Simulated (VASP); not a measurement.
# Si2W (Immm) in VASP: a series of runs

The runs below take Si2W through single point, with PBE.

All numbers are computed with VASP 6.6.1; they aren't measurements. Logs are shortened: lines on timing, memory, paths and dates and some standing lists are left out, and cuts for length are marked.

## Step 1: The cell of the first run

Symmetry: Immm, No. 71, orthorhombic system. Conventional cell: a = 3.132 Å, b = 3.253 Å, c = 7.926 Å, α = 90.00°, β = 90.00°, γ = 90.00°. Within 3.4 Å of Si (site symmetry mm2) lie 5 W at 2.61 to 2.65 Å and 9 Si at 2.62 to 3.25 Å. W (site symmetry mmm) has 10 Si at 2.61 to 2.65 Å and 4 W at 3.13 to 3.25 Å within 3.4 Å.

## Step 2: Single point, PBE (uniaxial strain along a: -3.0 %)

INCAR

```
  PREC = Accurate
  ENCUT = 520
  EDIFF = 1E-6
  ISMEAR = 0
  SIGMA = 0.1
  LREAL = F
  LASPH = T
  NELM = 80
  ALGO = Normal
  ISIF = 2
  LWAVE = F
  LCHARG = F
  GGA = PE
  NBANDS = 31
```

KPOINTS

```
Automatic mesh
0
Gamma
  12 12 6
```

POSCAR

```
Si2W
1.0
    3.1321254549      0.0000000000      0.0000000000
    0.0000000000      3.2532127792      0.0000000000
    0.0000000000      0.0000000000      7.9258290282
Si W
4 2
Direct
    0.0000000000      0.0000000000      0.3343915200
    0.5000000000      0.5000000000      0.1656084800
    0.5000000000      0.5000000000      0.8343915200
    0.0000000000      0.0000000000      0.6656084800
    0.0000000000      0.0000000000      0.0000000000
    0.5000000000      0.5000000000      0.5000000000
```

Potentials or basis: VASP PAW PBE potentials, release 64 (Si, W_sv).

Run with:

```console
> cat potpaw_PBE.64/Si/POTCAR potpaw_PBE.64/W_sv/POTCAR > POTCAR
> mpirun -np 1 vasp_std > vasp.out
```

OUTCAR:

```text
PREC = Accurate
   ENCUT = 520
   EDIFF = 1E-6
   ISMEAR = 0
   LREAL = F
   LASPH = T
   NELM = 80
   ISIF = 2
   GGA = PE

 ion  position               nearest neighbor table
   1  0.000  0.000  0.334-   6 2.61   6 2.61   6 2.61   6 2.61   2 2.62   2 2.62   2 2.62   2 2.62
                             4 2.63   5 2.65
   2  0.500  0.500  0.166-   5 2.61   5 2.61   5 2.61   5 2.61   1 2.62   1 2.62   1 2.62   1 2.62
                             3 2.63   6 2.65
   3  0.500  0.500  0.834-   5 2.61   5 2.61   5 2.61   5 2.61   4 2.62   4 2.62   4 2.62   4 2.62
                             2 2.63   6 2.65
   4  0.000  0.000  0.666-   6 2.61   6 2.61   6 2.61   6 2.61   3 2.62   3 2.62   3 2.62   3 2.62
                             1 2.63   5 2.65
   5  0.000  0.000  0.000-   2 2.61   3 2.61   2 2.61   3 2.61   2 2.61   3 2.61   2 2.61   3 2.61
                             1 2.65   4 2.65
   6  0.500  0.500  0.500-   1 2.61   4 2.61   1 2.61   4 2.61   1 2.61   4 2.61   1 2.61   4 2.61
                             3 2.65   2 2.65

  LATTYP: Found a simple orthorhombic cell.
 ALAT       =     3.1321254549
 B/A-ratio  =     1.0386597938
 C/A-ratio  =     2.5304953912

  Lattice vectors:

 A1 = (   3.1321254549,   0.0000000000,   0.0000000000)
 A2 = (   0.0000000000,   3.2532127792,   0.0000000000)
 A3 = (   0.0000000000,   0.0000000000,   7.9258290282)

Analysis of symmetry for initial positions (statically):
=====================================================================
 Subroutine PRICEL returns following result:

  LATTYP: Found a body centered orthorhombic cell.
 ALAT       =     3.1321254549
 B/A-ratio  =     1.0386597938
 C/A-ratio  =     2.5304953912

  Lattice vectors:

 A1 = (  -1.5660627275,   1.6266063896,   3.9629145141)
 A2 = (   1.5660627274,  -1.6266063896,   3.9629145141)
 A3 = (   1.5660627275,   1.6266063896,  -3.9629145141)

   2 primitive cells build up your supercell.

 Routine SETGRP: Setting up the symmetry group for a
 simple orthorhombic supercell.

 Subroutine GETGRP returns: Found  8 space group operations
 (whereof  8 operations were pure point group operations)
 out of a pool of  8 trial point group operations.

The static configuration has the point symmetry D_2h.

Analysis of symmetry for dynamics (positions and initial velocities):
=====================================================================
 Subroutine PRICEL returns following result:

  LATTYP: Found a body centered orthorhombic cell.
 ALAT       =     3.1321254549
 B/A-ratio  =     1.0386597938
 C/A-ratio  =     2.5304953912

  Lattice vectors:

 A1 = (  -1.5660627275,   1.6266063896,   3.9629145141)
 A2 = (   1.5660627274,  -1.6266063896,   3.9629145141)
 A3 = (   1.5660627275,   1.6266063896,  -3.9629145141)

   2 primitive cells build up your supercell.

 Routine SETGRP: Setting up the symmetry group for a
 simple orthorhombic supercell.

 Subroutine GETGRP returns: Found  8 space group operations
 (whereof  8 operations were pure point group operations)
 out of a pool of  8 trial point group operations.

The dynamic configuration has the point symmetry D_2h.

 Subroutine INISYM returns: Found  8 space group operations
 (whereof  8 operations are pure point group operations),
 and found     2 'primitive' translations

----------------------------------------------------------------------------------------

                                     Primitive cell

  volume of cell :      40.3800

  direct lattice vectors                    reciprocal lattice vectors
    -1.566062727  1.626606390  3.962914514     0.000000000  0.307388440  0.126169767
     1.566062727 -1.626606390  3.962914514     0.319272013  0.000000000  0.126169767
     1.566062727  1.626606390 -3.962914514     0.319272013  0.307388440  0.000000000

  length of vectors
     4.561040699  4.561040699  4.561040699     0.332274680  0.343297871  0.443195523

  position of ions in fractional coordinates (direct lattice)
     0.334391520  0.334391520  0.000000000
     0.665608480  0.665608480  0.000000000
     0.000000000  0.000000000  0.000000000

  ion indices of the primitive-cell ions
   primitive index   ion index
                 1           1
                 2           4
                 3           5

----------------------------------------------------------------------------------------

 KPOINTS: Automatic mesh

Automatic generation of k-mesh.
 Grid dimensions read from file:
 generate k-points for:   12   12    6

 Generating k-lattice:

  Cartesian coordinates                     Fractional coordinates (reciprocal lattice)
     0.026606001  0.000000000  0.000000000     0.083333333  0.000000000  0.000000000
     0.000000000  0.025615703  0.000000000     0.000000000  0.083333333  0.000000000
     0.000000000  0.000000000  0.021028294     0.000000000  0.000000000  0.166666667

  Length of vectors
     0.026606001  0.025615703  0.021028294

  Shift w.r.t. Gamma in fractional coordinates (k-lattice)
     0.000000000  0.000000000  0.000000000

 Subroutine IBZKPT returns following result:
 ===========================================

 Found    196 irreducible k-points:

 Following reciprocal coordinates:
            Coordinates               Weight
  0.000000  0.000000  0.000000      1.000000
  0.083333  0.000000  0.000000      2.000000
  0.166667  0.000000  0.000000      2.000000
  0.250000  0.000000  0.000000      2.000000
  0.333333  0.000000  0.000000      2.000000
  0.416667  0.000000  0.000000      2.000000
[... 16 lines left out ...]
  0.083333  0.250000  0.000000      4.000000
  0.166667  0.250000  0.000000      4.000000
 [... further k-points ...]
   k-points           NKPTS =    196   k-points in BZ     NKDIM =    196   number of bands    NBANDS=     31
   number of dos      NEDOS =    301   number of ions     NIONS =      6
   total plane-waves  NPLWV =  34560
   dimension x,y,z NGX =    24 NGY =   24 NGZ =   60
   dimension x,y,z NGXF=    48 NGYF=   48 NGZF=  120
   ions per type =               4   2
   NGX,Y,Z   is equivalent  to a cutoff of  12.74, 12.26, 12.59 a.u.
   NGXF,Y,Z  is equivalent  to a cutoff of  25.48, 24.53, 25.17 a.u.
 SYSTEM =  unknown system
   PREC   = accura    normal or accurate (medium, high low for compatibility)
   ISTART =      0    job   : 0-new  1-cont  2-samecut
   ICHARG =      2    charge: 1-file 2-atom 10-const
   ISPIN  =      1    spin polarized calculation?
   LNONCOLLINEAR =      F non collinear calculations
   LSORBIT =      F    spin-orbit coupling
   LASPH  =      T    aspherical Exc in radial PAW
   ENCUT  =  520.0 eV  38.22 Ry    6.18 a.u.   5.82  6.05 14.74*2*pi/ulx,y,z
   NELM   =     80;   NELMIN=  2; NELMDL= -5     # of ELM steps
   EDIFF  = 0.1E-05   stopping-criterion for ELM
   LREAL  =      F    real-space projection
   EDIFFG = 0.1E-04   stopping-criterion for IOM
   NSW    =      0    number of steps for IOM
   IBRION =     -1    ionic relax: 0-MD 1-quasi-New 2-CG
   NFREE  =      0    steps in history (QN), initial steepest desc. (CG)
   ISIF   =      2    stress and relaxation
   ISYM   =      2    0-nonsym 1-usesym 2-fastsym
   POTIM  = 0.5000    time-step for ionic-motion
   TEBEG  =    0.0;   TEEND  =   0.0 temperature during run
   PSTRESS=    0.0 pullay stress
   NELECT =      44.0000    total number of electrons
   NUPDOWN=      -1.0000    fix difference up-down
   EMIN   =  10.00;   EMAX   =-10.00  energy-range for DOS
   EFERMI =   0.00;   METHOD = LEGACY
   ISMEAR =     0;   SIGMA  =   0.10  broadening in eV -4-tet -1-fermi 0-gaus
   EFERMI_NEDOS =   21; number of points for ismear=-14 and -15
   IALGO  =     38    algorithm
   IMIX   =      4    mixing-type and parameters
     AMIX     =   0.40;   BMIX     =  1.00
     AMIX_MAG =   1.60;   BMIX_MAG =  1.00
  volume/ion in A,a.u.               =      13.46        90.83
  Fermi-wavevector in a.u.,A,eV,Ry     =   1.337089  2.526732 24.324587  1.787807
  Thomas-Fermi vector in A             =   2.465665
   LORBIT       =      0    0 simple, 1 ext, 2 COOP (PROOUT), +10 PAW based schemes
   GGA     = PE    functional components
   LHFCALC =     F    Hartree Fock is set to
   AEXX    =    0.0000 exact exchange contribution
   IVDW    =     0    specifies the selected vdW correction
   LEPSILON=     F    determine dielectric tensor
   LRPA    =     F    only Hartree local field effects (RPA)
 non-spin polarized calculation
 Gauss-broadening in eV      SIGMA  =   0.10
  energy-cutoff  :      520.00
  volume of cell :       80.76
 maximum number of plane-waves:      2212
 NGX is ok and might be reduce to    24

 number of electron      44.0000003 magnetization

 Free energy of the ion-electron system (eV)
  ---------------------------------------------------
  ext. energy  EPLUGINS =         0.00000000
  ---------------------------------------------------
  free energy    TOTEN  =       -49.53684272 eV

  energy without entropy =      -49.53377852  energy(sigma->0) =      -49.53531062

 E-fermi :  12.0657     XC(G=0): -12.5375

 val. band max:       12.0522601007   @ k =   0.0833   0.1667   0.1667
 cond. band min:      12.0836837916   @ k =   0.0000   0.0833   0.1667
 fundamental gap:      0.0314236908
 Fermi energy:        12.0656727816

 k-point     1 :       0.0000    0.0000    0.0000
  band No.  band energies     occupation
      1     -61.8575      2.00000
      2     -61.8574      2.00000
      3     -26.1493      2.00000
      4     -26.1385      2.00000
      5     -26.1373      2.00000
      6     -26.1334      2.00000
[... 23 lines left out ...]
     30      16.4961      0.00000
     31      16.6950      0.00000

 k-point     2 :       0.0833    0.0000    0.0000
  band No.  band energies     occupation
      1     -61.8568      2.00000
      2     -61.8567      2.00000
      3     -26.1469      2.00000
      4     -26.1367      2.00000
      5     -26.1355      2.00000
      6     -26.1315      2.00000
[... 740 lines left out ...]
 k-point    24 :       0.1667    0.2500    0.0000
  band No.  band energies     occupation
      1     -61.8517      2.00000
      2     -61.8516      2.00000
      3     -26.2278      2.00000
      4     -26.2273      2.00000
      5     -26.1271      2.00000
      6     -26.1175      2.00000
[... 23 lines left out ...]
     30      16.9040      0.00000
     31      17.1491      0.00000

 [... further k-points ...]

------------------------ aborting loop because EDIFF is reached ----------------------------------------

  FORCE on cell =-STRESS in cart. coord.  units (eV):
  Direction    XX          YY          ZZ          XY          YZ          ZX
  --------------------------------------------------------------------------------------
  -------------------------------------------------------------------------------------
  Total        5.9315729      0.0246262     -0.7330894     -0.0000000      0.0000000      0.0000000
  in kB      117.6749817      0.4885527    -14.5435752     -0.0000000      0.0000000      0.0000000
  external PRESSURE =      34.5399864 kB  Pullay stress =       0.0000000 kB

 VOLUME and BASIS-vectors are now :
 -----------------------------------------------------------------------------
  energy-cutoff  :      520.00
  volume of cell :       80.76
      direct lattice vectors                 reciprocal lattice vectors
     3.132125455  0.000000000  0.000000000     0.319272013  0.000000000  0.000000000
     0.000000000  3.253212779  0.000000000     0.000000000  0.307388440  0.000000000
     0.000000000  0.000000000  7.925829028     0.000000000  0.000000000  0.126169767

 POSITION                                       TOTAL-FORCE (eV/Angst)
 -----------------------------------------------------------------------------------
      0.00000      0.00000      2.65033         0.000000     -0.000000     -0.015723
      1.56606      1.62661      1.31258        -0.000000      0.000000      0.015723
      1.56606      1.62661      6.61324         0.000000     -0.000000     -0.015723
      0.00000      0.00000      5.27550        -0.000000      0.000000      0.015723
      0.00000      0.00000      0.00000         0.000000      0.000000      0.000000
      1.56606      1.62661      3.96291        -0.000000      0.000000      0.000000
 -----------------------------------------------------------------------------------
    total drift:                                0.000000      0.000000     -0.000000

  FREE ENERGIE OF THE ION-ELECTRON SYSTEM (eV)
  ---------------------------------------------------
  free  energy   TOTEN  =       -49.5368427212 eV

  energy  without entropy=      -49.5337785205  energy(sigma->0) =      -49.53531062
```

Wall time 2.3 min (1 thread of Intel Xeon 6975P-C (Granite Rapids), shared host); peak memory 0.46 GiB.

Results:

- Free energy: -49.5368 eV
- Pressure: 3.5 GPa
- Largest force: 0.016 eV/Å
- Band gap on the k mesh: zero (bands 22 and 23 overlap by 1.15 eV)

Forces in eV/Å, atoms in the order of the input:
```
Si   0.000  0.000 -0.016
Si   0.000  0.000  0.016
Si   0.000  0.000 -0.016
Si   0.000  0.000  0.016
W    0.000  0.000  0.000
W    0.000  0.000  0.000
```

Caveat: the cell differs from its parent crystal (uniaxial strain along a: -3.0 %); the stress differs along the axes, from -1 to 12 GPa; spin-orbit coupling is left out, which moves the levels of the heavy elements.

(Continued in part 2 of 3.)

The gap in the log of VASP goes by the Fermi energy; the results here count the filled bands.